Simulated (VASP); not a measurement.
Runs of VASP 6.6.1 on Y3Nb. The structure is that of space group Pm-3m (No. 221), or close to it. The cells are those of the table. 

```csv
task,cell,k mesh,cutoff (eV),gap on the mesh (eV),pressure (GPa)
relaxation of cell and atoms,"relaxed from a = 4.544 Å, 4 atoms",4 × 4 × 4,600,none,0.1
single point,"a = 4.544 Å, 4 atoms",4 × 4 × 4,520,none,10.9
single point,"a = 4.782 Å, 4 atoms",4 × 4 × 4,520,none,-0.1
relaxation of cell and atoms,"relaxed from a = 4.782 Å, 4 atoms",10 × 10 × 10,600,none,0.0
single point,"a = 4.786 Å, 4 atoms",10 × 10 × 10,520,none,(a)
```

Alike in all rows: level PBE; potentials or basis VASP PAW PBE potentials, release 64 (Y_sv, Nb_sv); no spin polarisation; smearing gaussian 0.1 eV.

Estimate the missing entries.

(a) -0.2.

Caveats: the cell stands under pressure (at least some runs); the relaxation stopped at its first step, so nothing moved (at least some runs).

A k mesh can miss the band edges, and the runs leave out spin-orbit coupling on Nb, Y.

A gap of «none» marks levels without a gap at the run's occupations.

Wall time of the runs with 4 atoms in the input: PBE single point (3 runs), 2.9 to 9.8 min each; PBE cell relaxation (2 runs), 15 to 17 min each. They ran on one MPI rank of Intel Xeon 8259CL. Launch command: `mpirun -np 1 vasp_std > vasp.out`. This isn't a like-for-like benchmark. The hosts were shared with other jobs.
